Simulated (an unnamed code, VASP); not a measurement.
# MgSe in VASP and in the unnamed code

```
Mg Se
1.0
     0.00000    2.93608    2.93608
     2.93608    0.00000    2.93608
     2.93608    2.93608    0.00000
Mg Se
1 1
Direct
  0.00000 0.00000 0.00000
  0.25000 0.25000 0.25000
```

Alike in both runs: task single point; functional PBEsol; dispersion D3(BJ); k mesh 8 × 8 × 8; occupations gaussian, width 0.02 eV; no spin polarisation.

```csv
,VASP,unnamed code
version,VASP 6.6.1,unnamed code
potentials or method,"VASP PAW PBE potentials, release 64 (Mg, Se), cutoff 600 eV","scalar-relativistic, plane waves, PAW"
valence electrons in the cell,8,26
```

```csv
,VASP,unnamed code,unnamed code less VASP
gap on the k mesh at the Fermi level (eV),2.66,2.66,-0.003
least direct gap on the mesh (eV),2.66,2.66,-0.003
pressure (GPa),0.0,0.0,-0.02
```

VASP's potentials were made for PBE, not for PBEsol, and the unnamed code warns of the same on its side. VASP's potentials hold 8 valence electrons a cell and the unnamed code's 26, so a difference there can come from the potentials and not from the codes.

Cost of the runs:

- unnamed code: 1.1 s of wall time on 4 threads of an Intel Xeon Platinum 8488C (Sapphire Rapids), started by `dft run input.yaml --threads 4 --pin off --max-ram 10240MiB --backend cpu --events-out ev --progress --plain --runs-dir out`.

Each run was timed once on a shared host, so it is rough. A time includes anything else that the run computed. The unnamed code was a development build. These times show the scale of the cost.
